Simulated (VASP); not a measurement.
# P (Cmce) in VASP: notebook, part 2 of 2

VASP 6.6.1. Earlier steps stand in the parts before.

**5. Relaxation of the atoms, PBE (z stretched by +3 %)**

INCAR reads:

```
SYSTEM = P
PREC = Accurate
ENCUT = 520
EDIFF = 1E-6
ISMEAR = -1
SIGMA = 0.05
LREAL = .False.
LASPH = .True.
NELM = 80
ALGO = Normal
ISIF = 2
LWAVE = .False.
LCHARG = .False.
GGA = PE
IBRION = 2
NSW = 80
EDIFFG = -0.02
KPAR = 4
```

KPOINTS reads:

```
Automatic mesh
0
Gamma
  15 15 11
  0 0 0
```

POSCAR reads:

```
P
1.0
    1.6554500000     -5.1595000000      0.0000000000
    1.6554500000      5.1595000000      0.0000000000
    0.0000000000      0.0000000000      4.4465100000
P
4
Direct
    0.8957285352      0.1042714648      0.0774954079
    0.6042714648      0.3957285352      0.5774954079
    0.1042714648      0.8957285352      0.9225045921
    0.3957285352      0.6042714648      0.4225045921
```

Potentials or basis: VASP PAW PBE potentials, release 64 (P).

Launch:

```console
$ cat potpaw_PBE.64/P/POTCAR > POTCAR
$ mpirun -np 4 vasp_std > vasp.out
```

OUTCAR:

```text
SYSTEM = P
   PREC = Accurate
   ENCUT = 520
   EDIFF = 1E-6
   ISMEAR = -1
   LREAL = .False.
   LASPH = .True.
   NELM = 80
   ISIF = 2
   GGA = PE
   IBRION = 2
   NSW = 80
   EDIFFG = -0.02

 ion  position               nearest neighbor table
   1  0.896  0.104  0.077-   4 2.26   4 2.26   3 2.26
   2  0.604  0.396  0.577-   3 2.26   3 2.26   4 2.26
   3  0.104  0.896  0.923-   2 2.26   2 2.26   1 2.26
   4  0.396  0.604  0.423-   1 2.26   1 2.26   2 2.26

  LATTYP: Found a base centered orthorhombic cell.
 ALAT       =     3.3109000000
 B/A-ratio  =     3.1166752243
 C/A-ratio  =     1.3429913317

  Lattice vectors:

 A1 = (   1.6554500000,  -5.1595000000,   0.0000000000)
 A2 = (   1.6554500000,   5.1595000000,   0.0000000000)
 A3 = (   0.0000000000,   0.0000000000,   4.4465100000)

Analysis of symmetry for initial positions (statically):
=====================================================================
 Subroutine PRICEL returns:
 Original cell was already a primitive cell.

 Routine SETGRP: Setting up the symmetry group for a
 base centered orthorhombic supercell.

 Subroutine GETGRP returns: Found  8 space group operations
 (whereof  4 operations were pure point group operations)
 out of a pool of  8 trial point group operations.

The static configuration has the point symmetry C_2h.
 The point group associated with its full space group is D_2h.

Analysis of symmetry for dynamics (positions and initial velocities):
=====================================================================
 Subroutine PRICEL returns:
 Original cell was already a primitive cell.

 Routine SETGRP: Setting up the symmetry group for a
 base centered orthorhombic supercell.

 Subroutine GETGRP returns: Found  8 space group operations
 (whereof  4 operations were pure point group operations)
 out of a pool of  8 trial point group operations.

The dynamic configuration has the point symmetry C_2h.
 The point group associated with its full space group is D_2h.

 Subroutine INISYM returns: Found  8 space group operations
 (whereof  4 operations are pure point group operations),
 and found     1 'primitive' translations

----------------------------------------------------------------------------------------

                                     Primitive cell

  volume of cell :      75.9579

  direct lattice vectors                    reciprocal lattice vectors
     1.655450000 -5.159500000  0.000000000     0.302032680 -0.096908615  0.000000000
     1.655450000  5.159500000  0.000000000     0.302032680  0.096908615  0.000000000
     0.000000000  0.000000000  4.446510000     0.000000000  0.000000000  0.224895480

  length of vectors
     5.418574993  5.418574993  4.446510000     0.317198707  0.317198707  0.224895480

  position of ions in fractional coordinates (direct lattice)
     0.895728535  0.104271465  0.077495408
     0.604271465  0.395728535  0.577495408
     0.104271465  0.895728535  0.922504592
     0.395728535  0.604271465  0.422504592
[... 65 lines left out ...]
   dimension x,y,z NGXF=    80 NGYF=   80 NGZF=   72
   ions per type =               4
   NGX,Y,Z   is equivalent  to a cutoff of  12.27, 12.27, 13.46 a.u.
   NGXF,Y,Z  is equivalent  to a cutoff of  24.54, 24.54, 26.92 a.u.
 SYSTEM =  P
   PREC   = accura    normal or accurate (medium, high low for compatibility)
   ISTART =      0    job   : 0-new  1-cont  2-samecut
   ICHARG =      2    charge: 1-file 2-atom 10-const
   ISPIN  =      1    spin polarized calculation?
   LNONCOLLINEAR =      F non collinear calculations
   LSORBIT =      F    spin-orbit coupling
   LASPH  =      T    aspherical Exc in radial PAW
   ENCUT  =  520.0 eV  38.22 Ry    6.18 a.u.  10.07 10.07  8.27*2*pi/ulx,y,z
   NELM   =     80;   NELMIN=  2; NELMDL= -5     # of ELM steps
   EDIFF  = 0.1E-05   stopping-criterion for ELM
   LREAL  =      F    real-space projection
   EDIFFG = -.2E-01   stopping-criterion for IOM
   NSW    =     80    number of steps for IOM
   IBRION =      2    ionic relax: 0-MD 1-quasi-New 2-CG
   NFREE  =      1    steps in history (QN), initial steepest desc. (CG)
   ISIF   =      2    stress and relaxation
   ISYM   =      2    0-nonsym 1-usesym 2-fastsym
   POTIM  = 0.5000    time-step for ionic-motion
   TEBEG  =    0.0;   TEEND  =   0.0 temperature during run
   PSTRESS=    0.0 pullay stress
   NELECT =      20.0000    total number of electrons
   NUPDOWN=      -1.0000    fix difference up-down
   EMIN   =  10.00;   EMAX   =-10.00  energy-range for DOS
   EFERMI =   0.00;   METHOD = LEGACY
   ISMEAR =    -1;   SIGMA  =   0.05  broadening in eV -4-tet -1-fermi 0-gaus
   EFERMI_NEDOS =   21; number of points for ismear=-14 and -15
   IALGO  =     38    algorithm
   IMIX   =      4    mixing-type and parameters
     AMIX     =   0.40;   BMIX     =  1.00
     AMIX_MAG =   1.60;   BMIX_MAG =  1.00
  volume/ion in A,a.u.               =      18.99       128.15
  Fermi-wavevector in a.u.,A,eV,Ry     =   1.049286  1.982863 14.980027  1.101001
  Thomas-Fermi vector in A             =   2.184242
   LORBIT       =      0    0 simple, 1 ext, 2 COOP (PROOUT), +10 PAW based schemes
   GGA     = PE    functional components
   LHFCALC =     F    Hartree Fock is set to
   AEXX    =    0.0000 exact exchange contribution
   IVDW    =     0    specifies the selected vdW correction
   LEPSILON=     F    determine dielectric tensor
   LRPA    =     F    only Hartree local field effects (RPA)
 conjugate gradient relaxation of ions
 non-spin polarized calculation
  energy-cutoff  :      520.00
  volume of cell :       75.96
 maximum number of plane-waves:      2070
   NGX = 21   NGY = 21   NGZ = 17

--------------------------------------- Ionic step        1  -------------------------------------------

 number of electron      20.0000000 magnetization

 Free energy of the ion-electron system (eV)
  ---------------------------------------------------
  ext. energy  EPLUGINS =         0.00000000
  ---------------------------------------------------
  free energy    TOTEN  =       -21.43556654 eV

  energy without entropy =      -21.43446230  energy(sigma->0) =      -21.43501442

------------------------ aborting loop because EDIFF is reached ----------------------------------------

  FORCE on cell =-STRESS in cart. coord.  units (eV):
  Direction    XX          YY          ZZ          XY          YZ          ZX
  --------------------------------------------------------------------------------------
  -------------------------------------------------------------------------------------
  Total        0.0126661      0.8236376     -1.0463517      0.0000000      0.0000000      0.0000000
  in kB        0.2671654     17.3729588    -22.0706591      0.0000000      0.0000000      0.0000000
  external PRESSURE =      -1.4768450 kB  Pullay stress =       0.0000000 kB
[... 139 lines left out ...]
--------------------------------------- Ionic step        5  -------------------------------------------

 number of electron      19.9999999 magnetization

 Free energy of the ion-electron system (eV)
  ---------------------------------------------------
  ext. energy  EPLUGINS =         0.00000000
  ---------------------------------------------------
  free energy    TOTEN  =       -21.45866725 eV

  energy without entropy =      -21.45765227  energy(sigma->0) =      -21.45815976

 E-fermi :   6.7271     XC(G=0):  -9.8690

 val. band max:        6.7253842000   @ k =  -0.4000   0.0667   0.0000
 cond. band min:       6.7549641769   @ k =   0.4667   0.2000   0.0000
 fundamental gap:      0.0295799768
 Fermi energy:         6.7271441218

 k-point     1 :       0.0000    0.0000    0.0000
  band No.  band energies     occupation
      1      -9.1598      2.00000
      2      -6.1369      2.00000
      3      -3.0216      2.00000
      4      -0.3350      2.00000
      5       1.7826      2.00000
      6       1.9097      2.00000
      7       2.6964      2.00000
      8       3.7937      2.00000
      9       4.0969      2.00000
     10       5.1120      2.00000
     11       7.2775      0.00003
     12       7.8332      0.00000
     13       8.5188      0.00000
     14       9.5957      0.00000
[... 377 lines left out ...]
      1      -7.8546      2.00000
      2      -4.7914      2.00000
      3      -4.3541      2.00000
      4      -1.4794      2.00000
      5       0.6827      2.00000
      6       0.7349      2.00000
      7       2.7527      2.00000
      8       3.6180      2.00000
      9       3.8320      2.00000
     10       5.0213      2.00000
     11       7.1685      0.00029
     12       7.8438      0.00000
     13       8.1413      0.00000
     14       8.5769      0.00000

 [... further k-points ...]

------------------------ aborting loop because EDIFF is reached ----------------------------------------

  FORCE on cell =-STRESS in cart. coord.  units (eV):
  Direction    XX          YY          ZZ          XY          YZ          ZX
  --------------------------------------------------------------------------------------
  -------------------------------------------------------------------------------------
  Total        0.4159606      1.2967525      0.3336410      0.0000000      0.0000000      0.0000000
  in kB        8.7738433     27.3523544      7.0374786      0.0000000      0.0000000      0.0000000
  external PRESSURE =      14.3878921 kB  Pullay stress =       0.0000000 kB
[... 19 lines left out ...]
  FREE ENERGIE OF THE ION-ELECTRON SYSTEM (eV)
  ---------------------------------------------------
  free  energy   TOTEN  =       -21.4586672543 eV

  energy  without entropy=      -21.4576522725  energy(sigma->0) =      -21.45815976

 reached required accuracy - stopping structural energy minimisation
```

OSZICAR:

```text
N       E                     dE             d eps       ncg     rms          rms(c)
DAV:   1     0.646435112165E+02    0.64644E+02   -0.84558E+03 10752   0.121E+03
DAV:   2    -0.172983443896E+02   -0.81942E+02   -0.79503E+02 14078   0.175E+02
DAV:   3    -0.215117673367E+02   -0.42134E+01   -0.41765E+01 14708   0.425E+01
[... 29 lines left out ...]
DAV:   5    -0.214586059534E+02   -0.34989E-06   -0.99280E-06 12402   0.202E-02
   4 F= -.21458606E+02 E0= -.21458095E+02  d E =-.108542E-02
       N       E                     dE             d eps       ncg     rms          rms(c)
DAV:   1    -0.214586421850E+02   -0.36581E-04   -0.46187E-03 10962   0.393E-01    0.499E-02
DAV:   2    -0.214586678548E+02   -0.25670E-04   -0.26191E-04 14874   0.113E-01    0.113E-02
DAV:   3    -0.214586672543E+02    0.60055E-06   -0.41515E-06 13032   0.172E-02
   5 F= -.21458667E+02 E0= -.21458160E+02  d E =-.114672E-02
```

It took 5.9 min on 4 MPI ranks of Intel Xeon Platinum 8488C (Sapphire Rapids), shared host; peak memory 0.44 GiB.

Results:

- Free energy: -21.4587 eV
- Energy gained by relaxing: 5.8 meV/atom
- Ionic steps: 5
- Pressure after relaxing: 1.4 GPa
- Band gap on the k mesh: zero (bands 10 and 11 overlap by 0.13 eV)

Forces in eV/Å, atoms in the order of the input:
```
P    0.000 -0.002  0.002
P    0.000  0.002  0.002
P    0.000  0.002 -0.002
P    0.000 -0.002 -0.002
```

Stress tensor (GPa, compression positive):
```
0.88 0.00 0.00
0.00 2.74 0.00
0.00 0.00 0.70
```

Step by step:
| step | energy change (eV) | largest force (eV/Å) | pressure (GPa) |
| --- | --- | --- | --- |
| 1 | 0.0000 | 0.4568 | -0.15 |
| 2 | -0.0218 | 0.0930 | 1.04 |
| 3 | -0.0220 | 0.0943 | 1.15 |
| 4 | -0.0230 | 0.0214 | 1.37 |
| 5 | -0.0231 | 0.0027 | 1.44 |

Final structure:
```
P
1.0
     1.65545   -5.15950    0.00000
     1.65545    5.15950    0.00000
     0.00000    0.00000    4.44651
P
4
Cartesian
  1.6555 -4.0955 0.3671
  1.6555 -1.0640 2.5904
  1.6555 4.0955 4.0794
  1.6555 1.0640 1.8561
```

Caveat: the cell differs from its parent crystal (z stretched by +3 %).

**6. The runs side by side**

| task | cell | gap on the mesh (eV) | pressure (GPa) | largest force (eV/Å) |
| --- | --- | --- | --- | --- |
| single point | a = 5.419, b = 5.419, c = 4.187 Å, angles 90.0, 90.0, 144.4°, 4 atoms, atomic positions A | none | 3.1 | 0.06 |
| single point | a = 5.382, b = 5.382, c = 4.288 Å, angles 90.0, 90.0, 144.4°, 4 atoms, atomic positions B | none | 3.0 | 0.06 |
| relaxation of the atoms | atoms relaxed from a = 5.419, b = 5.419, c = 4.403 Å, angles 90.0, 90.0, 144.4°, 4 atoms, atomic positions C | none | 1.7 | 0.01 |
| relaxation of the atoms | atoms relaxed from a = 5.419, b = 5.419, c = 4.447 Å, angles 90.0, 90.0, 144.4°, 4 atoms, atomic positions C | none | 1.4 | - |

Alike in all rows: level PBE; potentials or basis VASP PAW PBE potentials, release 64 (P); no spin polarisation; k mesh 15 × 15 × 11; cutoff (eV) 520; smearing fermi-dirac 0.05 eV.

Caveats: the cell stands under pressure (at least some runs).

Absolute energies hang on the potentials; compare differences alone.

The gap in the log of VASP goes by the Fermi energy; the results here count the filled bands.